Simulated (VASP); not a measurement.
Runs of VASP 6.6.1 on AlP3. The structure is that of space group Pm-3m (No. 221), or close to it. The cells are those of the table. 

```tsv
task	cell	k mesh	gap on the mesh (eV)	pressure (GPa)
single point	a = 4.385 Å, 4 atoms	4 × 4 × 4	none	12.5
single point	a = 4.651 Å, 4 atoms	4 × 4 × 4	none	0.2
relaxation of cell and atoms	relaxed from a = 4.385 Å, 4 atoms	4 × 4 × 4	none	0.2
single point	a = 4.658 Å, 4 atoms	10 × 10 × 10	none	(a)
```

Alike in all rows: level PBE; potentials or basis VASP PAW PBE potentials, release 64 (Al, P); no spin polarisation; cutoff (eV) 500; smearing gaussian 0.1 eV.

Task: Estimate the missing entries.

Result: (a) 0.0.

Caveats: the cell stands under pressure (at least some runs).

A gap of «none» marks levels without a gap at the run's occupations.

Time and hardware: 4 timed runs behind this (inputs of 4 atoms) took 9.9 to 65 s of wall time each, on one MPI rank of Intel Xeon (Emerald Rapids) or Intel Xeon 8481C. The hosts were shared with other jobs.
